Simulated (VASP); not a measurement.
Wanted: the native input for a VASP 6.6.1 run.

| Item | Value |
| --- | --- |
| Task | single point |
| Functional | PBE |
| Potentials or basis | VASP PAW PBE potentials, release 64 (Mg, S, H) |
| Cutoff | 520 eV |
| k mesh | 3 × 3 × 3 |
| Occupations | gaussian, width 0.05 eV |
| Spin | no spin polarisation |
| Dipole correction | no |
| Further INCAR settings | ALGO = Normal; EDIFF = 1e-06; NBANDS = 26 |

The structure of Mg4HS4 (a cell with a defect) lies in POSCAR:

```
Mg4HS4
1.0
    0.0000000000      5.2033000000      5.2033000000
    5.2033000000      0.0000000000      5.2033000000
    2.6016500000      2.6016500000      0.0000000000
Mg S H
4 4 1
Direct
    0.0000000000      0.0000000000      0.0000000000
    0.0000000000      0.5000000000      0.0000000000
    0.5000000000      0.0000000000      0.0000000000
    0.5000000000      0.5000000000      0.0000000000
    0.2500000000      0.2500000000      0.5000000000
    0.2500000000      0.7500000000      0.5000000000
    0.7500000000      0.2500000000      0.5000000000
    0.7500000000      0.7500000000      0.5000000000
   -0.1250266177     -0.1250181616      0.7500447793
```

These files were run (other wordings do the same):

INCAR

```
SYSTEM = Mg4HS4
PREC = Accurate ; ENCUT = 520
EDIFF = 1E-6 ; ISMEAR = 0
SIGMA = 0.05 ; LREAL = .False.
LASPH = .True. ; NELM = 120
ALGO = Normal ; ISIF = 2
LWAVE = .False. ; LCHARG = .False.
GGA = PE ; NBANDS = 26
GGA_COMPAT = .False.
```

KPOINTS

```
regular mesh
0
Gamma
  3 3 3
  0 0 0
```

Potentials or basis: VASP PAW PBE potentials, release 64 (Mg, S, H).

Launch:

```bash
$ cat potpaw_PBE.64/Mg/POTCAR potpaw_PBE.64/S/POTCAR potpaw_PBE.64/H/POTCAR > POTCAR
$ mpirun -np 1 vasp_std > vasp.out
```

Results of the run:

```
Pressure               : 2.8 GPa
Largest force          : 0.368 eV/Å
Band gap on the k mesh : zero (an odd number of electrons rules out a gap without spin polarisation)
```

Caveat: the k points lie up to 0.57 Å⁻¹ apart, too coarse for converged energies and pressures of a metal; an odd number of electrons without spin polarisation forces a metal; a magnetic or distorted state may lie lower.

Wall time 29 s on 1 thread of Intel Xeon 8481C, on a shared host, peak memory 0.28 GiB.
